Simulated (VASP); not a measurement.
A run of VASP 6.6.1 is set up as follows.

INCAR

```
SYSTEM = Sn2Ge3
PREC     = Accurate       ! precision mode
ENCUT    = 500            ! plane-wave cutoff, eV
EDIFF    = 1E-7           ! SCF threshold, eV
ISMEAR   = 0              ! smearing method
SIGMA    = 0.2            ! smearing width, eV
LREAL    = .FALSE.        ! projectors in reciprocal space
LASPH    = .TRUE.         ! aspherical terms in the spheres
NELM     = 120            ! most SCF steps
ALGO     = Normal         ! electronic algorithm
ISIF     = 3              ! what is computed and relaxed
LWAVE    = .FALSE.        ! write WAVECAR
LCHARG   = .FALSE.        ! write CHGCAR
GGA      = PE             ! functional
IBRION   = 2              ! ionic algorithm
NSW      = 36             ! ionic steps
EDIFFG   = -0.08          ! ionic threshold
GGA_COMPAT= .FALSE.      
NELMIN   = 4
```

The input KPOINTS:

```
Automatic mesh
0
G
  3 3 3
  0 0 0
```

Contents of POSCAR:

```
Sn2Ge3
1.0
    5.0822109100      0.0000000000      0.0000000000
    0.0000000000      5.0822109100      0.0000000000
    0.0000000000      0.0000000000      5.0822109100
Sn Ge
2 3
Direct
    0.0000000000      0.0000000000      0.0000000000
    0.5000000000      0.5000000000      0.5000000000
    0.0000000000      0.5000000000      0.5000000000
    0.5000000000      0.0000000000      0.5000000000
    0.5000000000      0.5000000000      0.0000000000
```

Potentials or basis: VASP PAW PBE potentials, release 64 (Sn_d, Ge_d).

Run with:

```sh
$ cat potpaw_PBE.64/Sn_d/POTCAR potpaw_PBE.64/Ge_d/POTCAR > POTCAR
$ mpirun -np 1 vasp_std > vasp.out
```

(1) Predict the relaxed volume.

(2) Predict the space group after relaxing (to 0.1 Å).

Answers

(1) 30.60 Å³/atom.

(2) Pm-3m (No. 221).

Caveat: the k points lie up to 0.39 Å⁻¹ apart in the final cell; the volume moved by over 15 % at a fixed basis, so the end points are rough.

Time and hardware: the PBE cell relaxation behind this (5 atoms in its input) needed 1.7 min (wall time) on one MPI rank of Intel Xeon 8481C. The host was shared, so the time is rough.
